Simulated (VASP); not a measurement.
# Os in VASP: further runs

The runs below take Os through electric field gradients, with PBEsol.

Everything below comes from runs of VASP 6.6.1. Logs are shortened: lines on timing, memory, paths and dates and some standing lists are left out, and cuts for length are marked.

### Step 1. The cell of the first run

The structure is tetragonal, space group I4/mmm (No. 139). Conventional cell: a = 2.696 Å, b = 2.696 Å, c = 3.890 Å, α = 90.00°, β = 90.00°, γ = 90.00°. Os (site symmetry 4/mmm) has 12 Os at 2.70 to 2.72 Å within 3.6 Å.

### Step 2. Electric field gradients, PBEsol (equal xx and yy strain of -2 %)

Contents of INCAR:

```
  PREC = Accurate
  ENCUT = 520
  EDIFF = 1E-8
  ISMEAR = -1
  SIGMA = 0.05
  LREAL = False
  LASPH = True
  NELM = 120
  ALGO = Normal
  ISIF = 2
  LWAVE = False
  LCHARG = False
  GGA = PS
  LEFG = True
  NBANDS = 10
  GGA_COMPAT = False
```

Contents of KPOINTS:

```
regular mesh
0
Gamma
  14 14 14
```

Contents of POSCAR:

```
Os
1.0
    0.0000000000      1.9061000000      1.9450000000
    1.9061000000      0.0000000000      1.9450000000
    1.9061000000      1.9061000000      0.0000000000
Os
1
Direct
    0.0000000000      0.0000000000      0.0000000000
```

Potentials or basis: VASP PAW PBE potentials, release 64 (Os).

On the command line:

```bash
> cat potpaw_PBE.64/Os/POTCAR > POTCAR
> mpirun -np 1 vasp_std > vasp.out
```

OUTCAR:

```text
PREC = Accurate
   ENCUT = 520
   EDIFF = 1E-8
   ISMEAR = -1
   LREAL = False
   LASPH = True
   NELM = 120
   ISIF = 2
   GGA = PS

 ion  position               nearest neighbor table
   1  0.000  0.000  0.000-

  LATTYP: Found a body centered tetragonal cell.
 ALAT       =     2.6956324712
 C/A-ratio  =     1.4430750636

  Lattice vectors:

 A1 = (  -1.9061000000,   0.0000000000,   1.9450000000)
 A2 = (   1.9061000000,   0.0000000000,   1.9450000000)
 A3 = (   0.0000000000,   1.9061000000,  -1.9450000000)

Analysis of symmetry for initial positions (statically):
=====================================================================
 Subroutine PRICEL returns:
 Original cell was already a primitive cell.

 Routine SETGRP: Setting up the symmetry group for a
 body centered tetragonal supercell.

 Subroutine GETGRP returns: Found 16 space group operations
 (whereof 16 operations were pure point group operations)
 out of a pool of 16 trial point group operations.

The static configuration has the point symmetry D_4h.

Analysis of symmetry for dynamics (positions and initial velocities):
=====================================================================
 Subroutine PRICEL returns:
 Original cell was already a primitive cell.

 Routine SETGRP: Setting up the symmetry group for a
 body centered tetragonal supercell.

 Subroutine GETGRP returns: Found 16 space group operations
 (whereof 16 operations were pure point group operations)
 out of a pool of 16 trial point group operations.

The dynamic configuration has the point symmetry D_4h.

 Subroutine INISYM returns: Found 16 space group operations
 (whereof 16 operations are pure point group operations),
 and found     1 'primitive' translations

----------------------------------------------------------------------------------------

                                     Primitive cell

  volume of cell :      14.1332

  direct lattice vectors                    reciprocal lattice vectors
     0.000000000  1.906100000  1.945000000    -0.262315723  0.262315723  0.257069409
     1.906100000  0.000000000  1.945000000     0.262315723 -0.262315723  0.257069409
     1.906100000  1.906100000  0.000000000     0.262315723  0.262315723 -0.257069409

  length of vectors
     2.723277843  2.723277843  2.695632471     0.451335527  0.451335527  0.451335527

  position of ions in fractional coordinates (direct lattice)
     0.000000000  0.000000000  0.000000000

  ion indices of the primitive-cell ions
   primitive index   ion index
                 1           1

----------------------------------------------------------------------------------------

 KPOINTS: regular mesh

Automatic generation of k-mesh.
 Grid dimensions read from file:
 generate k-points for:   14   14   14

 Generating k-lattice:

  Cartesian coordinates                     Fractional coordinates (reciprocal lattice)
    -0.018736837  0.018736837  0.018362101     0.071428571 -0.000000000  0.000000000
     0.018736837 -0.018736837  0.018362101    -0.000000000  0.071428571  0.000000000
     0.018736837  0.018736837 -0.018362101     0.000000000  0.000000000  0.071428571

  Length of vectors
     0.032238252  0.032238252  0.032238252

  Shift w.r.t. Gamma in fractional coordinates (k-lattice)
     0.000000000  0.000000000  0.000000000

 Subroutine IBZKPT returns following result:
 ===========================================

 Found    244 irreducible k-points:

 Following reciprocal coordinates:
            Coordinates               Weight
  0.000000  0.000000  0.000000      1.000000
  0.071429  0.000000  0.000000      8.000000
  0.142857  0.000000  0.000000      8.000000
  0.214286  0.000000  0.000000      8.000000
  0.285714 -0.000000  0.000000      8.000000
  0.357143  0.000000  0.000000      8.000000
[... 16 lines left out ...]
  0.214286  0.142857  0.000000      8.000000
  0.285714  0.142857  0.000000      8.000000
 [... further k-points ...]
   k-points           NKPTS =    244   k-points in BZ     NKDIM =    244   number of bands    NBANDS=     10
   number of dos      NEDOS =    301   number of ions     NIONS =      1
   total plane-waves  NPLWV =   8000
   dimension x,y,z NGX =    20 NGY =   20 NGZ =   20
   dimension x,y,z NGXF=    40 NGYF=   40 NGZF=   40
   ions per type =               1
   NGX,Y,Z   is equivalent  to a cutoff of  12.21, 12.21, 12.33 a.u.
   NGXF,Y,Z  is equivalent  to a cutoff of  24.42, 24.42, 24.67 a.u.
 SYSTEM =  unknown system
   PREC   = accura    normal or accurate (medium, high low for compatibility)
   ISTART =      0    job   : 0-new  1-cont  2-samecut
   ICHARG =      2    charge: 1-file 2-atom 10-const
   ISPIN  =      1    spin polarized calculation?
   LNONCOLLINEAR =      F non collinear calculations
   LSORBIT =      F    spin-orbit coupling
   LASPH  =      T    aspherical Exc in radial PAW
   ENCUT  =  520.0 eV  38.22 Ry    6.18 a.u.   5.06  5.06  5.01*2*pi/ulx,y,z
   NELM   =    120;   NELMIN=  2; NELMDL= -5     # of ELM steps
   EDIFF  = 0.1E-07   stopping-criterion for ELM
   LREAL  =      F    real-space projection
   EDIFFG = 0.1E-06   stopping-criterion for IOM
   NSW    =      0    number of steps for IOM
   IBRION =     -1    ionic relax: 0-MD 1-quasi-New 2-CG
   NFREE  =      0    steps in history (QN), initial steepest desc. (CG)
   ISIF   =      2    stress and relaxation
   ISYM   =      2    0-nonsym 1-usesym 2-fastsym
   POTIM  = 0.5000    time-step for ionic-motion
   TEBEG  =    0.0;   TEEND  =   0.0 temperature during run
   PSTRESS=    0.0 pullay stress
   NELECT =       8.0000    total number of electrons
   NUPDOWN=      -1.0000    fix difference up-down
   EMIN   =  10.00;   EMAX   =-10.00  energy-range for DOS
   EFERMI =   0.00;   METHOD = LEGACY
   ISMEAR =    -1;   SIGMA  =   0.05  broadening in eV -4-tet -1-fermi 0-gaus
   EFERMI_NEDOS =   21; number of points for ismear=-14 and -15
   IALGO  =     38    algorithm
   IMIX   =      4    mixing-type and parameters
     AMIX     =   0.40;   BMIX     =  1.00
     AMIX_MAG =   1.60;   BMIX_MAG =  1.00
  volume/ion in A,a.u.               =      14.13        95.38
  Fermi-wavevector in a.u.,A,eV,Ry     =   1.354226  2.559116 24.952109  1.833928
  Thomas-Fermi vector in A             =   2.481415
   LORBIT       =      0    0 simple, 1 ext, 2 COOP (PROOUT), +10 PAW based schemes
   GGA     = PS    functional components
   LHFCALC =     F    Hartree Fock is set to
   AEXX    =    0.0000 exact exchange contribution
   IVDW    =     0    specifies the selected vdW correction
   LEPSILON=     F    determine dielectric tensor
   LRPA    =     F    only Hartree local field effects (RPA)
 non-spin polarized calculation
  energy-cutoff  :      520.00
  volume of cell :       14.13
 maximum number of plane-waves:       389
   NGX = 11   NGY = 11   NGZ =  9

 number of electron       8.0000000 magnetization

 Free energy of the ion-electron system (eV)
  ---------------------------------------------------
  ext. energy  EPLUGINS =         0.00000000
  ---------------------------------------------------
  free energy    TOTEN  =       -12.09011801 eV

  energy without entropy =      -12.08045598  energy(sigma->0) =      -12.08528700

 E-fermi :   8.9858     XC(G=0): -14.0943

 val. band max:        8.9834946874   @ k =   0.2857   0.0714   0.0000
 cond. band min:       8.9909778094   @ k =  -0.2143   0.1429   0.0714
 fundamental gap:      0.0074831220
 Fermi energy:         8.9858193242

 k-point     1 :       0.0000    0.0000    0.0000
  band No.  band energies     occupation
      1      -1.7511      2.00000
      2       5.8695      2.00000
      3       6.1610      2.00000
      4       6.1610      2.00000
      5       8.8852      1.76433
      6       9.2676      0.00711
      7      23.3202      0.00000
      8      28.5990      0.00000
      9      29.2806      0.00000
     10      29.2806      0.00000

 k-point     2 :       0.0714    0.0000    0.0000
  band No.  band energies     occupation
      1      -1.5150      2.00000
      2       5.8497      2.00000
      3       6.1445      2.00000
      4       6.2682      2.00000
      5       8.8185      1.93197
      6       9.1818      0.03895
      7      23.7583      0.00000
      8      27.8688      0.00000
      9      29.2711      0.00000
     10      29.7040      0.00000
[... 274 lines left out ...]
 k-point    24 :       0.2857    0.1429    0.0000
  band No.  band energies     occupation
      1       1.0524      2.00000
      2       4.4648      2.00000
      3       6.2823      2.00000
      4       7.4089      2.00000
      5       8.7433      1.98447
      6      10.2025      0.00000
      7      24.6150      0.00000
      8      27.5285      0.00000
      9      30.0066      0.00000
     10      30.4872      0.00000

 [... further k-points ...]

------------------------ aborting loop because EDIFF is reached ----------------------------------------

  FORCE on cell =-STRESS in cart. coord.  units (eV):
  Direction    XX          YY          ZZ          XY          YZ          ZX
  --------------------------------------------------------------------------------------
  -------------------------------------------------------------------------------------
  Total       -0.2519738     -0.2519738     -0.7941804      0.0000000      0.0000000      0.0000000
  in kB      -28.5643898    -28.5643898    -90.0303147      0.0000000      0.0000000      0.0000000
  external PRESSURE =     -49.0530314 kB  Pullay stress =       0.0000000 kB

 VOLUME and BASIS-vectors are now :
 -----------------------------------------------------------------------------
  energy-cutoff  :      520.00
  volume of cell :       14.13
      direct lattice vectors                 reciprocal lattice vectors
     0.000000000  1.906100000  1.945000000    -0.262315723  0.262315723  0.257069409
     1.906100000  0.000000000  1.945000000     0.262315723 -0.262315723  0.257069409
     1.906100000  1.906100000  0.000000000     0.262315723  0.262315723 -0.257069409

 POSITION                                       TOTAL-FORCE (eV/Angst)
 -----------------------------------------------------------------------------------
      0.00000      0.00000      0.00000         0.000000     -0.000000     -0.000000
 -----------------------------------------------------------------------------------
    total drift:                                0.000000      0.000000     -0.000000

  FREE ENERGIE OF THE ION-ELECTRON SYSTEM (eV)
  ---------------------------------------------------
  free  energy   TOTEN  =       -12.0901180130 eV

  energy  without entropy=      -12.0804559828  energy(sigma->0) =      -12.08528700

 Electric field gradients (V/A^2)
---------------------------------------------------------------------
 ion       V_xx      V_yy      V_zz      V_xy      V_xz      V_yz
---------------------------------------------------------------------
   1      -2.496    -2.496     4.993    -0.000    -0.000    -0.000
---------------------------------------------------------------------

 Electric field gradients after diagonalization (V/A^2)
 (convention: |V_zz| > |V_xx| > |V_yy|)
----------------------------------------------------------------------
 ion       V_xx      V_yy      V_zz     asymmetry (V_yy - V_xx)/ V_zz
----------------------------------------------------------------------
   1      -2.497    -2.496     4.993       0.000
----------------------------------------------------------------------

           NMR quadrupolar parameters

 Cq : quadrupolar parameter    Cq=e*Q*V_zz/h
 eta: asymmetry parameters     (V_yy - V_xx)/ V_zz
 Q  : nuclear electric quadrupole moment in mb (millibarn)
----------------------------------------------------------------------
 ion       Cq(MHz)       eta       Q (mb)
----------------------------------------------------------------------
   1       0.012       0.000       1.000
----------------------------------------------------------------------
```

Wall time 32 s (1 thread of Intel Xeon (Emerald Rapids), shared host); peak memory 0.15 GiB.

What came out:

* Free energy: -12.0901 eV
* Pressure: -4.9 GPa
* Band gap on the k mesh: zero (bands 4 and 5 overlap by 3.77 eV)
* Largest electric field gradient by atom: Os +5.0 V/Å²

Levels at points of the mesh, in eV from the Fermi level:
```
           k point  band 1  band 2  band 3  band 4  band 5  band 6  band 7  band 8  band 9
(0.00, 0.00, 0.00)  -10.74   -3.12   -2.82   -2.82   -0.10    0.28   14.33   19.61   20.29
(0.50, 0.00, 0.00)   -7.60   -3.23   -2.93   -0.20    2.40    2.56    8.92   13.84   20.19
(0.50, 0.50, 0.00)   -7.49   -6.75    2.07    2.46    3.15    3.15   11.79   12.48   12.48
(0.50, 0.00, 0.50)   -7.48   -6.77    2.43    2.51    3.01    3.32   11.99   12.26   12.34
```

Electric field gradients, principal values (V/Å²):
| atom | least | middle | greatest (by size) |
| --- | --- | --- | --- |
| 1 Os | -2.496 | -2.497 | 4.993 |

Caveat: the cell differs from its parent crystal (equal xx and yy strain of -2 %); the stress differs along the axes, from -9 to -3 GPa; without QUAD_EFG the Cq values of the log hold for a quadrupole moment of 1 mb, not for the nuclei; the PAW data sets were made with another functional, which shifts forces and pressure a little; spin-orbit coupling is left out, which moves the levels of the heavy elements.

### Step 3. Electric field gradients, PBEsol (equal xy, yz and zx shear strains of +2 %)

Contents of INCAR:

```
ALGO = Normal
EDIFF = 1E-8
ENCUT = 520
GGA = PS
GGA_COMPAT = F
ISIF = 2
ISMEAR = -1
LASPH = T
LCHARG = F
LEFG = T
LREAL = F
LWAVE = F
NBANDS = 10
NELM = 120
PREC = Accurate
SIGMA = 0.05
```

Contents of KPOINTS:

```
k-points
0
Gamma
  14 14 14
```

Contents of POSCAR:

```
Os
1.0
    0.0389000000      1.9644500000      1.9644500000
    1.9644500000      0.0389000000      1.9644500000
    1.9644500000      1.9644500000      0.0389000000
Os
1
Direct
    0.0000000000      0.0000000000      0.0000000000
```

Potentials or basis: VASP PAW PBE potentials, release 64 (Os).

On the command line:

```bash
> cat potpaw_PBE.64/Os/POTCAR > POTCAR
> mpirun -np 1 vasp_std > vasp.out
```

OUTCAR:

```text
EDIFF = 1E-8
   ENCUT = 520
   GGA = PS
   ISIF = 2
   ISMEAR = -1
   LASPH = T
   LREAL = F
   NELM = 120
   PREC = Accurate

 ion  position               nearest neighbor table
   1  0.000  0.000  0.000-

  LATTYP: Found a trigonal (rhomboedric) cell.
 ALAT       =     2.7784241604
 COS(alpha) =     0.5197000882

  Lattice vectors:

 A1 = (   0.0389000000,   1.9644500000,   1.9644500000)
 A2 = (   1.9644500000,   0.0389000000,   1.9644500000)
 A3 = (   1.9644500000,   1.9644500000,   0.0389000000)

Analysis of symmetry for initial positions (statically):
=====================================================================
 Subroutine PRICEL returns:
 Original cell was already a primitive cell.

[... 495 lines left out ...]
  in kB     -194.4942208   -194.4942208   -194.4942208    -51.0908666    -51.0908666    -51.0908666
  external PRESSURE =    -194.4942208 kB  Pullay stress =       0.0000000 kB

 VOLUME and BASIS-vectors are now :
 -----------------------------------------------------------------------------
  energy-cutoff  :      520.00
  volume of cell :       14.71
      direct lattice vectors                 reciprocal lattice vectors
     0.038900000  1.964450000  1.964450000    -0.262211815  0.257120324  0.257120324
     1.964450000  0.038900000  1.964450000     0.257120324 -0.262211815  0.257120324
     1.964450000  1.964450000  0.038900000     0.257120324  0.257120324 -0.262211815

 POSITION                                       TOTAL-FORCE (eV/Angst)
 -----------------------------------------------------------------------------------
      0.00000      0.00000      0.00000        -0.000000      0.000000      0.000000
 -----------------------------------------------------------------------------------
    total drift:                                0.000000     -0.000000     -0.000000

  FREE ENERGIE OF THE ION-ELECTRON SYSTEM (eV)
  ---------------------------------------------------
  free  energy   TOTEN  =       -12.0343852417 eV

  energy  without entropy=      -12.0247265370  energy(sigma->0) =      -12.02955589

 Electric field gradients (V/A^2)
---------------------------------------------------------------------
 ion       V_xx      V_yy      V_zz      V_xy      V_xz      V_yz
---------------------------------------------------------------------
   1       0.000     0.000     0.000    31.973    31.973    31.973
---------------------------------------------------------------------

 Electric field gradients after diagonalization (V/A^2)
 (convention: |V_zz| > |V_xx| > |V_yy|)
----------------------------------------------------------------------
 ion       V_xx      V_yy      V_zz     asymmetry (V_yy - V_xx)/ V_zz
----------------------------------------------------------------------
   1     -31.973   -31.973    63.947       0.000
----------------------------------------------------------------------

           NMR quadrupolar parameters

 Cq : quadrupolar parameter    Cq=e*Q*V_zz/h
 eta: asymmetry parameters     (V_yy - V_xx)/ V_zz
 Q  : nuclear electric quadrupole moment in mb (millibarn)
----------------------------------------------------------------------
 ion       Cq(MHz)       eta       Q (mb)
----------------------------------------------------------------------
   1       0.155       0.000       1.000
----------------------------------------------------------------------
```

OSZICAR:

```text
N       E                     dE             d eps       ncg     rms          rms(c)
DAV:   1     0.352418893385E+02    0.35242E+02   -0.41881E+03  5864   0.740E+02
DAV:   2    -0.117139466136E+02   -0.46956E+02   -0.43785E+02  5930   0.200E+02
DAV:   3    -0.128293945357E+02   -0.11154E+01   -0.11070E+01  6802   0.285E+01
DAV:   4    -0.128323031264E+02   -0.29086E-02   -0.29082E-02  6270   0.160E+00
DAV:   5    -0.128323127184E+02   -0.95920E-05   -0.95913E-05  6426   0.850E-02    0.153E+01
DAV:   6    -0.122013885661E+02    0.63092E+00   -0.77538E-01  6796   0.693E+00    0.644E+00
DAV:   7    -0.120392078615E+02    0.16218E+00   -0.46419E-01  7158   0.509E+00    0.363E-01
DAV:   8    -0.120360478704E+02    0.31600E-02   -0.20492E-03  5972   0.363E-01    0.248E-01
DAV:   9    -0.120343878641E+02    0.16600E-02   -0.79592E-04  6316   0.304E-01    0.286E-02
DAV:  10    -0.120343881490E+02   -0.28488E-06   -0.90312E-06  6262   0.220E-02    0.990E-03
DAV:  11    -0.120343854083E+02    0.27407E-05   -0.69412E-07  6294   0.121E-02    0.120E-03
DAV:  12    -0.120343852407E+02    0.16755E-06   -0.20155E-08  6246   0.150E-03    0.281E-04
DAV:  13    -0.120343852417E+02   -0.94656E-09   -0.26342E-10  3176   0.175E-04
   1 F= -.12034385E+02 E0= -.12029556E+02  d E =-.965870E-02
```

Run time: 26 s. Hardware: 1 thread of Intel Xeon (Emerald Rapids), shared host; peak memory 0.18 GiB.

Results:

```yaml
Free_energy: -12.0344 eV
Pressure: -19.4 GPa
Band_gap_on_the_k_mesh: zero (bands 4 and 5 overlap by 3.48 eV)
Largest_electric_field_gradient_by_atom: Os +63.9 V/Å²
```

Levels at points of the mesh, in eV from the Fermi level:
```tsv
k point	band 1	band 2	band 3	band 4	band 5	band 6	band 7	band 8
(0.00, 0.00, 0.00)	-10.39	-3.09	-2.61	-2.61	0.09	0.09	14.32	19.25
(0.50, 0.00, 0.00)	-7.22	-3.20	-2.66	-0.09	2.13	2.53	8.56	13.76
(0.50, 0.50, 0.00)	-7.08	-6.39	2.23	2.27	2.93	2.99	11.50	11.61
(0.50, 0.50, 0.50)	-7.32	-2.82	-2.82	-0.49	2.22	2.22	7.94	14.10
```

Electric field gradients, principal values (V/Å²):
| atom | least | middle | greatest (by size) |
| --- | --- | --- | --- |
| 1 Os | -31.973 | -31.973 | 63.947 |

Caveat: the cell differs from its parent crystal (equal xy, yz and zx shear strains of +2 %); the cell stands under tension; without QUAD_EFG the Cq values of the log hold for a quadrupole moment of 1 mb, not for the nuclei; the PAW data sets were made with another functional, which shifts forces and pressure a little; spin-orbit coupling is left out, which moves the levels of the heavy elements.
